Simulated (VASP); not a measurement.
# Mn2Al2Cu (P6/mmm) in VASP: a series of runs

The runs below take Mn2Al2Cu through single point, relaxation of cell and atoms, with PBE.

Program: VASP 6.6.1. These are calculated values, not measurements. Logs are shortened: lines on timing, memory, paths and dates and some standing lists are left out, and cuts for length are marked.

### 1 The cell of the first run

It takes space group P6/mmm (No. 191, hexagonal). Conventional cell: a = 3.621 Å, b = 3.621 Å, c = 8.236 Å, α = 90.00°, β = 90.00°, γ = 120.00°. Mn (site symmetry -6m2) has 3 Mn at 2.09 Å and 6 Al at 2.70 Å within 2.8 Å. Al (site symmetry 6mm) has 1 Cu at 2.42 Å and 6 Mn at 2.70 Å within 3.2 Å. Within 3.2 Å of Cu (site symmetry 6/mmm) lie 2 Al at 2.42 Å.

The cell was generated, and may not be a known phase.

### 2 Single point, PBE

INCAR

```
ALGO = Fast
EDIFF = 1E-6
ENCUT = 520
GGA = PE
ISIF = 2
ISMEAR = 0
LASPH = True
LCHARG = False
LREAL = False
LWAVE = False
NBANDS = 30
NELM = 100
PREC = Accurate
SIGMA = 0.1
```

KPOINTS

```
k-points
0
Gamma
  12 12 6
```

POSCAR

```
Mn2Al2Cu
1.0
    3.6210408038      0.0000000000      0.0000000000
   -1.8105204019      3.1359133242      0.0000000000
    0.0000000000      0.0000000000      8.2360241046
Mn Al Cu
2 2 1
Direct
    0.3333333333      0.6666666667      0.0000000000
    0.6666666667      0.3333333333      0.0000000000
    0.0000000000      0.0000000000      0.2066707745
    0.0000000000      0.0000000000      0.7933292255
    0.0000000000      0.0000000000      0.5000000000
```

Potentials or basis: VASP PAW PBE potentials, release 64 (Mn_pv, Al, Cu).

On the command line:

```sh
> cat potpaw_PBE.64/Mn_pv/POTCAR potpaw_PBE.64/Al/POTCAR potpaw_PBE.64/Cu/POTCAR > POTCAR
> mpirun -np 1 vasp_std > vasp.out
```

OUTCAR:

```text
EDIFF = 1E-6
   ENCUT = 520
   GGA = PE
   ISIF = 2
   ISMEAR = 0
   LASPH = True
   LREAL = False
   NELM = 100
   PREC = Accurate

 ion  position               nearest neighbor table
   1  0.333  0.667  0.000-   2 2.09   2 2.09   2 2.09   4 2.70   3 2.70   4 2.70   3 2.70   4 2.70
                             3 2.70
   2  0.667  0.333  0.000-   1 2.09   1 2.09   1 2.09   4 2.70   3 2.70   3 2.70   4 2.70   3 2.70
                             4 2.70
   3  0.000  0.000  0.207-   5 2.42   2 2.70   1 2.70   1 2.70   2 2.70   2 2.70   1 2.70
   4  0.000  0.000  0.793-   5 2.42   2 2.70   1 2.70   1 2.70   2 2.70   2 2.70   1 2.70
   5  0.000  0.000  0.500-   3 2.42   4 2.42

  LATTYP: Found a hexagonal cell.
 ALAT       =     3.6210408038
 C/A-ratio  =     2.2744908304

  Lattice vectors:

 A1 = (   3.6210408038,   0.0000000000,   0.0000000000)
 A2 = (  -1.8105204019,   3.1359133242,   0.0000000000)
 A3 = (   0.0000000000,   0.0000000000,   8.2360241046)

Analysis of symmetry for initial positions (statically):
=====================================================================
 Subroutine PRICEL returns:
 Original cell was already a primitive cell.

 Routine SETGRP: Setting up the symmetry group for a
 hexagonal supercell.

 Subroutine GETGRP returns: Found 24 space group operations
 (whereof 24 operations were pure point group operations)
 out of a pool of 24 trial point group operations.

The static configuration has the point symmetry D_6h.

Analysis of symmetry for dynamics (positions and initial velocities):
=====================================================================
 Subroutine PRICEL returns:
 Original cell was already a primitive cell.

 Routine SETGRP: Setting up the symmetry group for a
 hexagonal supercell.

 Subroutine GETGRP returns: Found 24 space group operations
 (whereof 24 operations were pure point group operations)
 out of a pool of 24 trial point group operations.

The dynamic configuration has the point symmetry D_6h.

 Subroutine INISYM returns: Found 24 space group operations
 (whereof 24 operations are pure point group operations),
 and found     1 'primitive' translations

----------------------------------------------------------------------------------------

                                     Primitive cell

  volume of cell :      93.5223

  direct lattice vectors                    reciprocal lattice vectors
     3.621040804  0.000000000  0.000000000     0.276163693  0.159443182  0.000000000
    -1.810520402  3.135913324  0.000000000     0.000000000  0.318886365  0.000000000
     0.000000000  0.000000000  8.236024105     0.000000000  0.000000000  0.121417809

  length of vectors
     3.621040804  3.621040804  8.236024105     0.318886365  0.318886365  0.121417809

  position of ions in fractional coordinates (direct lattice)
     0.333333333  0.666666667  0.000000000
     0.666666667  0.333333333  0.000000000
     0.000000000  0.000000000  0.206670774
     0.000000000  0.000000000  0.793329226
     0.000000000  0.000000000  0.500000000

  ion indices of the primitive-cell ions
   primitive index   ion index
                 1           1
                 2           2
                 3           3
                 4           4
                 5           5

----------------------------------------------------------------------------------------

 KPOINTS: k-points

Automatic generation of k-mesh.
 Grid dimensions read from file:
 generate k-points for:   12   12    6

 Generating k-lattice:

  Cartesian coordinates                     Fractional coordinates (reciprocal lattice)
     0.023013641  0.013286932  0.000000000     0.083333333  0.000000000  0.000000000
     0.000000000  0.026573864  0.000000000     0.000000000  0.083333333  0.000000000
     0.000000000  0.000000000  0.020236301     0.000000000  0.000000000  0.166666667

  Length of vectors
     0.026573864  0.026573864  0.020236301

  Shift w.r.t. Gamma in fractional coordinates (k-lattice)
     0.000000000  0.000000000  0.000000000

 Subroutine IBZKPT returns following result:
 ===========================================

 Found     76 irreducible k-points:

 Following reciprocal coordinates:
            Coordinates               Weight
  0.000000  0.000000  0.000000      1.000000
  0.083333  0.000000  0.000000      6.000000
  0.166667  0.000000  0.000000      6.000000
  0.250000  0.000000  0.000000      6.000000
  0.333333 -0.000000  0.000000      6.000000
  0.416667 -0.000000  0.000000      6.000000
[... 16 lines left out ...]
  0.250000  0.000000  0.166667     12.000000
  0.333333 -0.000000  0.166667     12.000000
 [... further k-points ...]
   k-points           NKPTS =     76   k-points in BZ     NKDIM =     76   number of bands    NBANDS=     30
   number of dos      NEDOS =    301   number of ions     NIONS =      5
   total plane-waves  NPLWV =  50176
   dimension x,y,z NGX =    28 NGY =   28 NGZ =   64
   dimension x,y,z NGXF=    56 NGYF=   56 NGZF=  128
   ions per type =               2   2   1
   NGX,Y,Z   is equivalent  to a cutoff of  12.86, 12.86, 12.92 a.u.
   NGXF,Y,Z  is equivalent  to a cutoff of  25.71, 25.71, 25.84 a.u.
 SYSTEM =  unknown system
   PREC   = accura    normal or accurate (medium, high low for compatibility)
   ISTART =      0    job   : 0-new  1-cont  2-samecut
   ICHARG =      2    charge: 1-file 2-atom 10-const
   ISPIN  =      1    spin polarized calculation?
   LNONCOLLINEAR =      F non collinear calculations
   LSORBIT =      F    spin-orbit coupling
   LASPH  =      T    aspherical Exc in radial PAW
   ENCUT  =  520.0 eV  38.22 Ry    6.18 a.u.   6.73  6.73 15.31*2*pi/ulx,y,z
   NELM   =    100;   NELMIN=  2; NELMDL= -5     # of ELM steps
   EDIFF  = 0.1E-05   stopping-criterion for ELM
   LREAL  =      F    real-space projection
   EDIFFG = 0.1E-04   stopping-criterion for IOM
   NSW    =      0    number of steps for IOM
   IBRION =     -1    ionic relax: 0-MD 1-quasi-New 2-CG
   NFREE  =      0    steps in history (QN), initial steepest desc. (CG)
   ISIF   =      2    stress and relaxation
   ISYM   =      2    0-nonsym 1-usesym 2-fastsym
   POTIM  = 0.5000    time-step for ionic-motion
   TEBEG  =    0.0;   TEEND  =   0.0 temperature during run
   PSTRESS=    0.0 pullay stress
   NELECT =      43.0000    total number of electrons
   NUPDOWN=      -1.0000    fix difference up-down
   EMIN   =  10.00;   EMAX   =-10.00  energy-range for DOS
   EFERMI =   0.00;   METHOD = LEGACY
   ISMEAR =     0;   SIGMA  =   0.10  broadening in eV -4-tet -1-fermi 0-gaus
   EFERMI_NEDOS =   21; number of points for ismear=-14 and -15
   IALGO  =     68    algorithm
   IMIX   =      4    mixing-type and parameters
     AMIX     =   0.40;   BMIX     =  1.00
     AMIX_MAG =   1.60;   BMIX_MAG =  1.00
  volume/ion in A,a.u.               =      18.70       126.22
  Fermi-wavevector in a.u.,A,eV,Ry     =   1.263551  2.387764 21.722518  1.596560
  Thomas-Fermi vector in A             =   2.396902
   LORBIT       =      0    0 simple, 1 ext, 2 COOP (PROOUT), +10 PAW based schemes
   GGA     = PE    functional components
   LHFCALC =     F    Hartree Fock is set to
   AEXX    =    0.0000 exact exchange contribution
   IVDW    =     0    specifies the selected vdW correction
   LEPSILON=     F    determine dielectric tensor
   LRPA    =     F    only Hartree local field effects (RPA)
 non-spin polarized calculation
 RMM-DIIS sequential band-by-band and
 Gauss-broadening in eV      SIGMA  =   0.10
  energy-cutoff  :      520.00
  volume of cell :       93.52
 maximum number of plane-waves:      2551
 NGX is ok and might be reduce to    28
   NGX = 13   NGY = 13   NGZ = 31

 number of electron      42.9999971 magnetization

 Free energy of the ion-electron system (eV)
  ---------------------------------------------------
  ext. energy  EPLUGINS =         0.00000000
  ---------------------------------------------------
  free energy    TOTEN  =       -26.70104495 eV

  energy without entropy =      -26.67601822  energy(sigma->0) =      -26.68853158

 E-fermi :   4.7285     XC(G=0):  -9.9205

 val. band max:        4.7275139019   @ k =   0.3333   0.0833   0.1667
 cond. band min:       4.7359696875   @ k =   0.2500   0.1667   0.3333
 fundamental gap:      0.0084557856
 Fermi energy:         4.7284919477

 k-point     1 :       0.0000    0.0000    0.0000
  band No.  band energies     occupation
      1     -43.7762      2.00000
      2     -43.7762      2.00000
      3     -43.4184      2.00000
      4     -43.0891      2.00000
      5     -42.6397      2.00000
      6     -42.6397      2.00000
[... 22 lines left out ...]
     29      12.1193      0.00000
     30      12.4736      0.00000

 k-point     2 :       0.0833    0.0000    0.0000
  band No.  band energies     occupation
      1     -43.7839      2.00000
      2     -43.7626      2.00000
      3     -43.4134      2.00000
      4     -43.0941      2.00000
      5     -42.6541      2.00000
      6     -42.6314      2.00000
[... 22 lines left out ...]
     29      11.3843      0.00000
     30      11.9500      0.00000

 k-point     3 :       0.1667    0.0000    0.0000
  band No.  band energies     occupation
      1     -43.8044      2.00000
      2     -43.7235      2.00000
      3     -43.3990      2.00000
      4     -43.1086      2.00000
      5     -42.6954      2.00000
      6     -42.6094      2.00000
[... 22 lines left out ...]
     29      10.1144      0.00000
     30      11.5971      0.00000

 k-point     4 :       0.2500    0.0000    0.0000
  band No.  band energies     occupation
      1     -43.8311      2.00000
      2     -43.6647      2.00000
      3     -43.3765      2.00000
      4     -43.1312      2.00000
      5     -42.7574      2.00000
      6     -42.5804      2.00000
[... 616 lines left out ...]
     29      10.0476      0.00000
     30      11.4069      0.00000

 k-point    23 :       0.2500    0.0000    0.1667
  band No.  band energies     occupation
      1     -43.8311      2.00000
      2     -43.6647      2.00000
      3     -43.3765      2.00000
      4     -43.1312      2.00000
      5     -42.7574      2.00000
      6     -42.5804      2.00000
[... 22 lines left out ...]
     29      10.0298      0.00000
     30      10.4022      0.00000

 k-point    24 :       0.3333   -0.0000    0.1667
  band No.  band energies     occupation
      1     -43.8567      2.00000
      2     -43.5967      2.00000
      3     -43.3489      2.00000
      4     -43.1589      2.00000
      5     -42.8284      2.00000
      6     -42.5527      2.00000
[... 22 lines left out ...]
     29       9.0496      0.00000
     30      10.5290      0.00000

 [... further k-points ...]
[... 5 lines left out ...]
  --------------------------------------------------------------------------------------
  -------------------------------------------------------------------------------------
  Total        0.1742218      0.1742218      0.0517704      0.0000000      0.0000000      0.0000000
  in kB        2.9846816      2.9846816      0.8869052      0.0000000      0.0000000      0.0000000
  external PRESSURE =       2.2854228 kB  Pullay stress =       0.0000000 kB

 VOLUME and BASIS-vectors are now :
 -----------------------------------------------------------------------------
  energy-cutoff  :      520.00
  volume of cell :       93.52
      direct lattice vectors                 reciprocal lattice vectors
     3.621040804  0.000000000  0.000000000     0.276163693  0.159443182  0.000000000
    -1.810520402  3.135913324  0.000000000     0.000000000  0.318886365  0.000000000
     0.000000000  0.000000000  8.236024105     0.000000000  0.000000000  0.121417809

 POSITION                                       TOTAL-FORCE (eV/Angst)
 -----------------------------------------------------------------------------------
     -0.00000      2.09061      0.00000        -0.000000      0.000000     -0.000000
      1.81052      1.04530      0.00000         0.000000      0.000000      0.000000
      0.00000      0.00000      1.70215         0.000000     -0.000000     -0.024006
      0.00000      0.00000      6.53388         0.000000     -0.000000      0.024006
      0.00000      0.00000      4.11801         0.000000      0.000000      0.000000
 -----------------------------------------------------------------------------------
    total drift:                                0.000000     -0.000000     -0.000000

  FREE ENERGIE OF THE ION-ELECTRON SYSTEM (eV)
  ---------------------------------------------------
  free  energy   TOTEN  =       -26.7010449472 eV

  energy  without entropy=      -26.6760182189  energy(sigma->0) =      -26.68853158
```

Wall time 9 min (1 thread of Intel Xeon 8259CL, shared host); peak memory 0.36 GiB.

What came out:

| Quantity | Value |
| --- | --- |
| Free energy | -26.7010 eV |
| Pressure | 0.2 GPa |
| Largest force | 0.024 eV/Å |
| Band gap on the k mesh | zero (an odd number of electrons rules out a gap without spin polarisation) |

Forces on the atoms (eV/Å):
```
Mn   0.000  0.000  0.000
Mn   0.000  0.000  0.000
Al   0.000  0.000 -0.024
Al   0.000  0.000  0.024
Cu   0.000  0.000  0.000
```

Caveat: atoms lie so close that the PAW spheres overlap strongly, which falsifies energies and pressures; the run has no spin polarisation. Spin polarisation is off, so any magnetic state and its effect on volume and gap are missing.

(Part 1 of 2 ends here.)

The gap in the log of VASP goes by the Fermi energy; the results here count the filled bands.